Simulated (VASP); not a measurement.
A run of VASP 6.6.1:

POSCAR

```
N
1.0
    3.3386815177      0.0000000000      0.0000000000
   -1.6693407588      2.8913830094      0.0000000000
    0.0000000000      0.0000000000      5.8900000000
N
2
Direct
    0.3333333333      0.6666666667      0.2500000000
    0.6666666667      0.3333333333      0.7500000000
```

INCAR.step1

```
SYSTEM = N
  PREC = Accurate
  ENCUT = 520
  ISMEAR = 0
  SIGMA = 0.05
  LREAL = .FALSE.
  LASPH = .TRUE.
  NELM = 150
  ISPIN = 2
  MAGMOM = 3.2 3.2
  NBANDS = 16
  GGA = PE
  ALGO = Normal
  EDIFF = 1E-4
  LWAVE = .TRUE.
  LCHARG = .FALSE.
```

INCAR.step2

```
SYSTEM = N
  PREC = Accurate
  ENCUT = 520
  EDIFF = 1E-6
  ISMEAR = 0
  SIGMA = 0.05
  LREAL = .FALSE.
  LASPH = .TRUE.
  NELM = 150
  ALGO = Normal
  ISIF = 2
  LWAVE = .FALSE.
  LCHARG = .FALSE.
  ISPIN = 2
  MAGMOM = 3.2 3.2
  LORBIT = 11
  METAGGA = R2SCAN
  LMIXTAU = .TRUE.
  NBANDS = 16
  ISTART = 1
```

File KPOINTS:

```
regular mesh
0
G
  6 6 4
  0 0 0
```

Potentials or basis: VASP PAW PBE potentials, release 64 (N).

Command:

```sh
$ cat potpaw_PBE.64/N/POTCAR > POTCAR
$ cp INCAR.step1 INCAR
$ mpirun -np 1 vasp_std > vasp.out
$ cp INCAR.step2 INCAR
$ mpirun -np 1 vasp_std > vasp.out
```

Hardware: 1 thread of Intel(R) Xeon(R) Platinum 8488C (Sapphire Rapids) (shared host).

**Question.** How long does it take, and how much memory?

**Answer.** Wall time 110 s on 1 thread of Intel(R) Xeon(R) Platinum 8488C (Sapphire Rapids), with other jobs on the host, peak memory 0.22 GiB. Counts: k points 21.
